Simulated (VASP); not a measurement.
Here is a VASP 6.6.1 calculation.

INCAR

```
  PREC = Accurate
  ENCUT = 520
  EDIFF = 1E-7
  ISMEAR = -1
  SIGMA = 0.1534
  LREAL = Auto
  LASPH = T
  NELM = 60
  ALGO = Normal
  ISIF = 2
  LWAVE = F
  LCHARG = F
  GGA = PE
  NBANDS = 86
  ISYM = 0
```

File KPOINTS:

```
Automatic mesh
0
Gamma
  1 1 1
  0.25 0.25 0.25
```

Contents of POSCAR:

```
SiNi
1.0
    6.4002940000      0.0757740000      0.0022980000
    0.0757740000      6.4122190000      0.0415250000
    0.0022980000      0.0415250000      6.5625770000
Si Ni
10 10
Direct
    0.9187388378      0.6201082716      0.2672954149
    0.7871069064      0.8749460650      0.4900898066
    1.0646371380      1.0474697109      0.8622035649
    0.8112050048      0.5145384924      0.8336966774
    0.3710842519      0.6478251371      0.3530839043
    0.2268759192      0.1306994003      0.2244557811
    0.1714320786      0.6199050332      0.7208927975
    0.3698003498      0.3135099823      0.5879610551
    0.6755598908      0.2901265645      0.1083697849
    0.5290813521      0.8399297172      1.0482865328
    0.1711620249      0.7586711031      0.0866732462
    0.1310029394     -0.1051863656      0.4734833312
    0.6825930254      0.4533736927      0.4377794057
    0.7327797804     -0.0047355658      0.7975636273
    0.8511749849      0.9664655446      0.1757577120
   -0.0128773392      0.3042552836      0.6593198665
    0.3837273792      0.1410971122      0.9223084372
    0.4924694987      0.0674943976      0.3908189725
    0.4389532727      0.5071507710      0.9382768156
    1.0810071883      0.3716716901      1.0135457730
```

Potentials or basis: VASP PAW PBE potentials, release 64 (Si, Ni).

Command:

```console
$ cat potpaw_PBE.64/Si/POTCAR potpaw_PBE.64/Ni/POTCAR > POTCAR
$ mpirun -np 1 vasp_std > vasp.out
```

**Question.** Estimate the largest force.

**Answer.** 2.913 eV/Å.

**Question.** Predict the pressure.

**Answer.** 1.2 GPa.

Forces on the atoms (eV/Å):
```
Si   0.512 -0.986 -0.182
Si  -1.108 -0.516  1.427
Si  -0.648 -1.599  0.208
Si  -2.452  1.499  0.006
Si   0.687 -0.214  0.923
Si  -2.228  0.412 -0.500
Si   0.071  0.323 -0.471
Si  -0.467  0.465  1.057
Si   0.499 -0.602  0.870
Si   0.804  0.315 -0.418
Ni   0.281  0.333 -0.840
Ni   0.657 -0.009  0.134
Ni  -0.973  0.029  0.205
Ni  -0.845  0.495  0.235
Ni   0.168  0.943 -0.890
Ni   1.029 -0.655 -2.487
Ni   1.082 -0.357 -0.764
Ni   2.660 -1.050  0.554
Ni   1.022  0.598 -0.339
Ni  -0.752  0.576  1.272
```

Caveat: the k points lie up to 0.98 Å⁻¹ apart. Spin polarisation is off, so any magnetic state and its effect on volume and gap are missing.

Time and hardware: the PBE single point behind this (20 atoms in its input) took 3 min of wall time on one MPI rank of AMD EPYC 7R43 (Zen 3). The host was shared, so the time is rough.
